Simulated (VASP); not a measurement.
Input of a VASP 6.6.1 run:

Contents of INCAR:

```
PREC = Accurate
ENCUT = 520
EDIFF = 1E-6
ISMEAR = 0
SIGMA = 0.15
LREAL = False
LASPH = True
NELM = 60
ALGO = Normal
ISIF = 2
LWAVE = False
LCHARG = False
GGA = PE
NBANDS = 34
```

The input KPOINTS:

```
regular mesh
0
Gamma
  4 4 2
```

POSCAR

```
Ga2SnO2
1.0
    3.1009461385      0.0000000000      0.0000000000
   -1.5504730693      2.6854981317      0.0000000000
    0.0000000000      0.0000000000      9.0062734870
Ga Sn O
2 1 2
Direct
    0.0000000000      0.0000000000      0.0011825208
    0.6666666667      0.3333333333      0.3234110185
    0.3333333333      0.6666666667      0.6034723990
    0.6666666667      0.3333333333      0.9055809101
    0.3333333333      0.6666666667      0.1363531516
```

Potentials or basis: VASP PAW PBE potentials, release 64 (Ga_d, Sn_d, O).

Launch:

```bash
$ cat potpaw_PBE.64/Ga_d/POTCAR potpaw_PBE.64/Sn_d/POTCAR potpaw_PBE.64/O/POTCAR > POTCAR
$ mpirun -np 1 vasp_std > vasp.out
```

**Question.** Predict the band gap on the k mesh.

**Answer.** Zero (bands 26 and 27 overlap by 1.45 eV).

**Question.** Estimate the pressure.

**Answer.** -0.3 GPa.

**Question.** Estimate the largest force.

**Answer.** 0.035 eV/Å.

Forces in eV/Å, atoms in the order of the input:
```
Ga   0.000  0.000  0.011
Ga   0.000  0.000 -0.028
Sn   0.000  0.000  0.008
O    0.000  0.000 -0.026
O    0.000  0.000  0.035
```

Caveat: the k points lie up to 0.58 Å⁻¹ apart, too coarse for converged energies and pressures of a metal; spin-orbit coupling is left out, which moves the levels of the heavy elements.

Timing: the PBE single point behind this (5 atoms in its input) needed 45 s of wall time on one MPI rank of Intel Xeon 8259CL. The host was shared with other jobs, which can slow a run.
